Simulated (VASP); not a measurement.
# Ge: single point with PBE

Ge:

```
Ge
1.0
     0.00000    2.88085    2.88085
     2.88085    0.00000    2.88085
     2.88085    2.88085    0.00000
Ge
2
Direct
  0.00000 0.00000 0.00000
  0.25000 0.25000 0.25000
```

```json
{"Program": "VASP 6.6.1", "Task": "single point", "Functional": "PBE", "Potentials or basis": "VASP PAW PBE potentials, release 64 (Ge_d)", "Cutoff": "500 eV", "k mesh": "12 × 12 × 12", "Occupations": "gaussian, width 0.1 eV", "Spin": "no spin polarisation"}
```

```yaml
Pressure: -0.1 GPa
Band_gap_on_the_k_mesh: zero (filled and empty bands touch)
```

Levels at points of the mesh, in eV from the Fermi level:
```csv
k point,band 11,band 12,band 13,band 14,band 15,band 16,band 17,band 18
"(0.00, 0.00, 0.00)",-12.35,-0.43,0.02,0.02,0.02,2.55,2.55,2.55
"(0.50, 0.00, 0.00)",-10.39,-7.34,-1.30,-1.30,0.04,3.74,3.74,7.12
"(0.50, 0.50, 0.00)",-8.67,-8.67,-2.87,-2.87,0.84,0.84,9.09,9.09
```

It took 54 s on 1 thread of Intel(R) Xeon(R) Processor (Emerald Rapids) (shared host), peak memory 0.2 GiB.

Caveat: semilocal functionals underestimate gaps, and a narrow one can read as zero.
